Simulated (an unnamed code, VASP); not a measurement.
## Al2GaP2 in VASP and in the unnamed code

The input INCAR:

```
ALGO = Normal ; EDIFF = 1E-6
ENCUT = 520 ; GGA = PE
ISIF = 2 ; ISMEAR = 0
LASPH = True ; LCHARG = True
LELF = True ; LREAL = False
LVHAR = True ; LWAVE = False
NBANDS = 22 ; NELM = 100
PREC = Accurate ; SIGMA = 0.1
```

KPOINTS

```
k-points
0
Gamma
  6 6 6
```

The input POSCAR:

```
Al2GaP2
1.0
   -1.7844744200      1.7844744200      6.4335393600
    1.7844744200     -1.7844744200      6.4335393600
    1.7844744200      1.7844744200     -6.4335393600
Al Ga P
2 1 2
Direct
    0.7500000000      0.2500000000      0.5000000000
    0.2500000000      0.7500000000      0.5000000000
    0.0000000000      0.0000000000      0.0000000000
    0.6479895700      0.6479895700      0.0000000000
    0.3520104300      0.3520104300      0.0000000000
```

Input for the unnamed code:

```yaml
crystal:
  lattice:
    - [-1.78447442, 1.78447442, 6.43353936]
    - [1.78447442, -1.78447442, 6.43353936]
    - [1.78447442, 1.78447442, -6.43353936]
  atoms:
    - { symbol: Al, position: [0.75, 0.25, 0.5] }
    - { symbol: Al, position: [0.25, 0.75, 0.5] }
    - { symbol: Ga, position: [0.0, 0.0, 0.0] }
    - { symbol: P, position: [0.64798957, 0.64798957, 0.0] }
    - { symbol: P, position: [0.35201043, 0.35201043, 0.0] }
basis:
  ecutwfc: 420
kpoints:
  mp_grid: { grid: [6, 6, 6] }
hamiltonian:
  xc: pbe
scf:
  occupations: { method: gaussian, width: 0.1 }
  lower_state_search: "off"
output:
  forces: true
  stress: true
  eigenvalues: true
```

Change from the starting cell: species swapped into the TlCu2S2 type (I4/mmm, No. 139).

Alike in both runs: task single point; functional PBE; k mesh 6 × 6 × 6; occupations gaussian, width 0.1 eV; no spin polarisation.

|  | VASP | unnamed code |
| --- | --- | --- |
| version | VASP 6.6.1 | unnamed code |
| potentials or method | VASP PAW PBE potentials, release 64 (Al, Ga_d, P) | scalar-relativistic, plane waves, PAW |
| plane-wave cutoff (eV) | 520 | 420 |
| valence electrons in the cell | 29 | 29 |

The unnamed code gave:

```
gap on the k mesh at the Fermi level (eV) : none
rms of the force components (eV/Å)        : 1.615
```

Task: What did VASP give for the same quantities?

Result: gap on the k mesh at the Fermi level (eV): none; rms of the force components (eV/Å): 1.606.

Atom by atom the forces differ by 0.009 eV/Å (rms over components). A gap of «none» marks a metal or a gap that the smearing closes. The functional is the same, so the differences come from potentials, cutoffs and numerics.

The k mesh is coarse, so the values compare programs but aren't converged.

Cost of the runs:

- unnamed code: 3.5 s of wall time on 1 thread of an Arm Neoverse V1, started by `dft run input.yaml --threads 1 --pin off --max-ram 2560MiB --backend cpu --events-out ev --progress --plain --runs-dir out`.

Each time is that of a single run on a shared host, so it is rough. A time includes anything else that the run computed. The unnamed code was a development build. These times show the scale of the cost.
